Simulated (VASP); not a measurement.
# PrScO (Fmm2) in VASP: single point with PBE

Aim: the single point of PrScO with PBE.

All numbers are computed with VASP 6.6.1; they aren't measurements. Logs are shortened: lines on timing, memory, paths and dates and some standing lists are left out, and cuts for length are marked.

### Step 1. The cell of the first run

It takes space group Fmm2 (No. 42, orthorhombic). Conventional cell: a = 3.341 Å, b = 5.871 Å, c = 12.694 Å, α = 90.00°, β = 90.00°, γ = 90.00°. Pr (site symmetry mm2) has 4 O at 2.73 to 3.64 Å and 3 Sc at 3.32 to 3.45 Å and 6 Pr at 3.34 to 3.38 Å within 3.7 Å. Within 2.7 Å of Sc (site symmetry mm2) lie 2 O at 2.04 Å. Within 2.8 Å of O (site symmetry mm2) lie 2 Sc at 2.04 Å and 2 Pr at 2.73 Å.

The cell was generated, and may not be a known phase.

### Step 2. Single point, PBE

Contents of INCAR:

```
SYSTEM = PrScO
PREC = Accurate ; ENCUT = 600
EDIFF = 1E-6 ; ISMEAR = 0
SIGMA = 0.2 ; LREAL = .FALSE.
LASPH = .TRUE. ; NELM = 200
ALGO = Normal ; ISIF = 2
LWAVE = .FALSE. ; LCHARG = .FALSE.
GGA = PE ; NBANDS = 21
GGA_COMPAT = .FALSE. ; LMAXMIX = 6
```

Contents of KPOINTS:

```
Automatic mesh
0
G
  7 7 7
  0 0 0
```

Contents of POSCAR:

```
PrScO
1.0
    0.0000000000      2.9354259835      6.3469826323
    1.6704347877      0.0000000000      6.3469826323
    1.6704347877      2.9354259835      0.0000000000
Pr Sc O
1 1 1
Direct
    0.3561008453      0.3561008453      0.6438991547
    0.6178834291      0.6178834291      0.3821165709
    0.0260136956      0.0260136956      0.9739863044
```

Potentials or basis: VASP PAW PBE potentials, release 64 (Pr_3, Sc_sv, O), 4f in core.

Started as:

```console
$ cat potpaw_PBE.64/Pr_3/POTCAR potpaw_PBE.64/Sc_sv/POTCAR potpaw_PBE.64/O/POTCAR > POTCAR
$ mpirun -np 1 vasp_std > vasp.out
```

OUTCAR:

```text
SYSTEM = PrScO
   PREC = Accurate
   ENCUT = 600
   EDIFF = 1E-6
   ISMEAR = 0
   LREAL = .FALSE.
   LASPH = .TRUE.
   NELM = 200
   ISIF = 2
   GGA = PE

 ion  position               nearest neighbor table
   1  0.356  0.356  0.644-   3 2.73   3 2.73   2 3.32   2 3.45   2 3.45
   2  0.618  0.618  0.382-   3 2.04   3 2.04   1 3.32   1 3.45   1 3.45
   3  0.026  0.026  0.974-   2 2.04   2 2.04   1 2.73   1 2.73

  LATTYP: Found a face centered orthorhombic cell.
 ALAT       =     3.3408695754
 B/A-ratio  =     1.7572825980
 C/A-ratio  =     3.7995991697

  Lattice vectors:

 A1 = (   0.0000000000,   2.9354259835,   6.3469826323)
 A2 = (   1.6704347877,   0.0000000000,   6.3469826323)
 A3 = (   1.6704347877,   2.9354259835,   0.0000000000)

Analysis of symmetry for initial positions (statically):
=====================================================================
 Subroutine PRICEL returns:
 Original cell was already a primitive cell.

 Routine SETGRP: Setting up the symmetry group for a
 face centered orthorhombic supercell.

 Subroutine GETGRP returns: Found  4 space group operations
 (whereof  4 operations were pure point group operations)
 out of a pool of  8 trial point group operations.

The static configuration has the point symmetry C_2v.

Analysis of symmetry for dynamics (positions and initial velocities):
=====================================================================
 Subroutine PRICEL returns:
 Original cell was already a primitive cell.

 Routine SETGRP: Setting up the symmetry group for a
 face centered orthorhombic supercell.

 Subroutine GETGRP returns: Found  4 space group operations
 (whereof  4 operations were pure point group operations)
 out of a pool of  8 trial point group operations.

The dynamic configuration has the point symmetry C_2v.

 Subroutine INISYM returns: Found  4 space group operations
 (whereof  4 operations are pure point group operations),
 and found     1 'primitive' translations

----------------------------------------------------------------------------------------

                                     Primitive cell

  volume of cell :      62.2441

  direct lattice vectors                    reciprocal lattice vectors
     0.000000000  2.935425984  6.346982632    -0.299323268  0.170333029  0.078777591
     1.670434788  0.000000000  6.346982632     0.299323268 -0.170333029  0.078777591
     1.670434788  2.935425984  0.000000000     0.299323268  0.170333029 -0.078777591

  length of vectors
     6.992918864  6.563119755  3.377436614     0.353289780  0.353289780  0.353289780

  position of ions in fractional coordinates (direct lattice)
     0.356100845  0.356100845  0.643899155
     0.617883429  0.617883429  0.382116571
     0.026013696  0.026013696  0.973986304

  ion indices of the primitive-cell ions
   primitive index   ion index
                 1           1
                 2           2
                 3           3

----------------------------------------------------------------------------------------

 KPOINTS: Automatic mesh

Automatic generation of k-mesh.
 Grid dimensions read from file:
 generate k-points for:    7    7    7

 Generating k-lattice:

  Cartesian coordinates                     Fractional coordinates (reciprocal lattice)
    -0.042760467  0.024333290  0.011253942     0.142857143 -0.000000000 -0.000000000
     0.042760467 -0.024333290  0.011253942     0.000000000  0.142857143  0.000000000
     0.042760467  0.024333290 -0.011253942     0.000000000  0.000000000  0.142857143

  Length of vectors
     0.050469969  0.050469969  0.050469969

  Shift w.r.t. Gamma in fractional coordinates (k-lattice)
     0.000000000  0.000000000  0.000000000

 Subroutine IBZKPT returns following result:
 ===========================================

 Found     64 irreducible k-points:

 Following reciprocal coordinates:
            Coordinates               Weight
  0.000000  0.000000  0.000000      1.000000
  0.142857  0.000000  0.000000      8.000000
  0.285714  0.000000  0.000000      8.000000
  0.428571  0.000000 -0.000000      8.000000
  0.142857  0.142857  0.000000      2.000000
  0.285714  0.142857  0.000000      8.000000
[... 16 lines left out ...]
  0.000000  0.142857  0.142857      2.000000
  0.285714  0.142857  0.142857      4.000000
 [... further k-points ...]
   k-points           NKPTS =     64   k-points in BZ     NKDIM =     64   number of bands    NBANDS=     21
   number of dos      NEDOS =    301   number of ions     NIONS =      3
   total plane-waves  NPLWV =  84672
   dimension x,y,z NGX =    56 NGY =   54 NGZ =   28
   dimension x,y,z NGXF=   112 NGYF=  108 NGZF=   56
   ions per type =               1   1   1
   NGX,Y,Z   is equivalent  to a cutoff of  13.31, 13.68, 13.78 a.u.
   NGXF,Y,Z  is equivalent  to a cutoff of  26.63, 27.36, 27.56 a.u.
 SYSTEM =  PrScO
   PREC   = accura    normal or accurate (medium, high low for compatibility)
   ISTART =      0    job   : 0-new  1-cont  2-samecut
   ICHARG =      2    charge: 1-file 2-atom 10-const
   ISPIN  =      1    spin polarized calculation?
   LNONCOLLINEAR =      F non collinear calculations
   LSORBIT =      F    spin-orbit coupling
   LASPH  =      T    aspherical Exc in radial PAW
   ENCUT  =  600.0 eV  44.10 Ry    6.64 a.u.  13.97 13.11  6.75*2*pi/ulx,y,z
   NELM   =    200;   NELMIN=  2; NELMDL= -5     # of ELM steps
   EDIFF  = 0.1E-05   stopping-criterion for ELM
   LREAL  =      F    real-space projection
   EDIFFG = 0.1E-04   stopping-criterion for IOM
   NSW    =      0    number of steps for IOM
   IBRION =     -1    ionic relax: 0-MD 1-quasi-New 2-CG
   NFREE  =      0    steps in history (QN), initial steepest desc. (CG)
   ISIF   =      2    stress and relaxation
   ISYM   =      2    0-nonsym 1-usesym 2-fastsym
   POTIM  = 0.5000    time-step for ionic-motion
   TEBEG  =    0.0;   TEEND  =   0.0 temperature during run
   PSTRESS=    0.0 pullay stress
   NELECT =      28.0000    total number of electrons
   NUPDOWN=      -1.0000    fix difference up-down
   EMIN   =  10.00;   EMAX   =-10.00  energy-range for DOS
   EFERMI =   0.00;   METHOD = LEGACY
   ISMEAR =     0;   SIGMA  =   0.20  broadening in eV -4-tet -1-fermi 0-gaus
   EFERMI_NEDOS =   21; number of points for ismear=-14 and -15
   IALGO  =     38    algorithm
   IMIX   =      4    mixing-type and parameters
     AMIX     =   0.40;   BMIX     =  1.00
     AMIX_MAG =   1.60;   BMIX_MAG =  1.00
  volume/ion in A,a.u.               =      20.75       140.01
  Fermi-wavevector in a.u.,A,eV,Ry     =   1.254377  2.370429 21.408256  1.573462
  Thomas-Fermi vector in A             =   2.388185
   LORBIT       =      0    0 simple, 1 ext, 2 COOP (PROOUT), +10 PAW based schemes
   GGA     = PE    functional components
   LHFCALC =     F    Hartree Fock is set to
   AEXX    =    0.0000 exact exchange contribution
   IVDW    =     0    specifies the selected vdW correction
   LEPSILON=     F    determine dielectric tensor
   LRPA    =     F    only Hartree local field effects (RPA)
 non-spin polarized calculation
 Gauss-broadening in eV      SIGMA  =   0.20
  energy-cutoff  :      600.00
  volume of cell :       62.24
 maximum number of plane-waves:      2095
   NGX = 27   NGY = 27   NGZ = 13

 number of electron      27.9999999 magnetization

 Free energy of the ion-electron system (eV)
  ---------------------------------------------------
  ext. energy  EPLUGINS =         0.00000000
  ---------------------------------------------------
  free energy    TOTEN  =       -20.57068221 eV

  energy without entropy =      -20.53134006  energy(sigma->0) =      -20.55101113

 E-fermi :   4.5959     XC(G=0): -10.1892

 val. band max:        4.5684122534   @ k =  -0.4286   0.1429  -0.0000
 cond. band min:       4.5970616913   @ k =   0.4286  -0.1429   0.2857
 fundamental gap:      0.0286494379
 Fermi energy:         4.5959154710

 k-point     1 :       0.0000    0.0000    0.0000
  band No.  band energies     occupation
      1     -45.5869      2.00000
      2     -31.8314      2.00000
      3     -24.3152      2.00000
      4     -24.1992      2.00000
      5     -24.0485      2.00000
      6     -15.0108      2.00000
[... 13 lines left out ...]
     20       7.2001      0.00000
     21       8.0211      0.00000

 k-point     2 :       0.1429    0.0000    0.0000
  band No.  band energies     occupation
      1     -45.5807      2.00000
      2     -31.7805      2.00000
      3     -24.3061      2.00000
      4     -24.2171      2.00000
      5     -24.1080      2.00000
      6     -14.9319      2.00000
[... 13 lines left out ...]
     20       7.1151      0.00000
     21       8.1868      0.00000

 k-point     3 :       0.2857    0.0000    0.0000
  band No.  band energies     occupation
      1     -45.5667      2.00000
      2     -31.6632      2.00000
      3     -24.3366      2.00000
      4     -24.2496      2.00000
      5     -24.1942      2.00000
      6     -14.8031      2.00000
[... 13 lines left out ...]
     20       7.5128      0.00000
     21       8.7638      0.00000

 k-point     4 :       0.4286    0.0000   -0.0000
  band No.  band energies     occupation
      1     -45.5554      2.00000
      2     -31.5662      2.00000
      3     -24.4332      2.00000
      4     -24.2483      2.00000
      5     -24.2147      2.00000
      6     -14.9508      2.00000
[... 13 lines left out ...]
     20       8.3392      0.00000
     21       9.1220      0.00000

 k-point     5 :       0.1429    0.1429    0.0000
  band No.  band energies     occupation
      1     -45.5869      2.00000
      2     -31.8316      2.00000
      3     -24.3141      2.00000
      4     -24.1992      2.00000
      5     -24.0485      2.00000
      6     -15.0280      2.00000
[... 13 lines left out ...]
     20       7.3048      0.00000
     21       8.1158      0.00000
[... 382 lines left out ...]
     20       7.4192      0.00000
     21       8.0030      0.00000

 k-point    22 :      -0.1429   -0.0000    0.1429
  band No.  band energies     occupation
      1     -45.5697      2.00000
      2     -31.6941      2.00000
      3     -24.3175      2.00000
      4     -24.2271      2.00000
      5     -24.2101      2.00000
      6     -14.8107      2.00000
[... 13 lines left out ...]
     20       7.4595      0.00000
     21       8.6115      0.00000

 k-point    23 :       0.0000    0.1429    0.1429
  band No.  band energies     occupation
      1     -45.5697      2.00000
      2     -31.6941      2.00000
      3     -24.3175      2.00000
      4     -24.2271      2.00000
      5     -24.2106      2.00000
      6     -14.8114      2.00000
[... 13 lines left out ...]
     20       7.3898      0.00000
     21       8.5890      0.00000

 k-point    24 :       0.2857    0.1429    0.1429
  band No.  band energies     occupation
      1     -45.5821      2.00000
      2     -31.7837      2.00000
      3     -24.3069      2.00000
      4     -24.2396      2.00000
      5     -24.0579      2.00000
      6     -14.9729      2.00000
[... 13 lines left out ...]
     20       7.2776      0.00000
     21       7.9249      0.00000

 [... further k-points ...]
[... 5 lines left out ...]
  --------------------------------------------------------------------------------------
  -------------------------------------------------------------------------------------
  Total        0.4066603      0.2544679      0.2567182      0.0000000      0.0000000      0.0000000
  in kB       10.4675339      6.5500645      6.6079880      0.0000000      0.0000000      0.0000000
  external PRESSURE =       7.8751955 kB  Pullay stress =       0.0000000 kB

 VOLUME and BASIS-vectors are now :
 -----------------------------------------------------------------------------
  energy-cutoff  :      600.00
  volume of cell :       62.24
      direct lattice vectors                 reciprocal lattice vectors
     0.000000000  2.935425984  6.346982632    -0.299323268  0.170333029  0.078777591
     1.670434788  0.000000000  6.346982632     0.299323268 -0.170333029  0.078777591
     1.670434788  2.935425984  0.000000000     0.299323268  0.170333029 -0.078777591

 POSITION                                       TOTAL-FORCE (eV/Angst)
 -----------------------------------------------------------------------------------
      1.67043      2.93543      4.52033         0.000000      0.000000     -0.006247
      1.67043      2.93543      7.84339         0.000000      0.000000      0.153659
      1.67043      2.93543      0.33022         0.000000      0.000000     -0.147412
 -----------------------------------------------------------------------------------
    total drift:                               -0.000007     -0.000004      0.000064

  FREE ENERGIE OF THE ION-ELECTRON SYSTEM (eV)
  ---------------------------------------------------
  free  energy   TOTEN  =       -20.5706822097 eV

  energy  without entropy=      -20.5313400593  energy(sigma->0) =      -20.55101113
```

Wall time 3.7 min (1 thread of Intel Xeon Platinum 8259CL at 2.50GHz (Skylake/Cascade Lake), shared host); peak memory 0.34 GiB.

What came out:

```
Free energy            : -20.5707 eV
Pressure               : 0.8 GPa
Largest force          : 0.154 eV/Å
Band gap on the k mesh : zero (bands 14 and 15 overlap by 0.35 eV)
```

Forces on the atoms (eV/Å):
```
Pr   0.000  0.000 -0.006
Sc   0.000  0.000  0.154
O    0.000  0.000 -0.147
```

Stress tensor (GPa, compression positive):
```
1.05 0.00 0.00
0.00 0.66 0.00
0.00 0.00 0.66
```

Caveat: spin-orbit coupling is left out, which moves the levels of the heavy elements; the 4f electrons are frozen in the core, so they carry no moment and show no levels; the run has no spin polarisation. Spin polarisation is off, so any magnetic state and its effect on volume and gap are missing.

The gap in the log of VASP goes by the Fermi energy; the results here count the filled bands.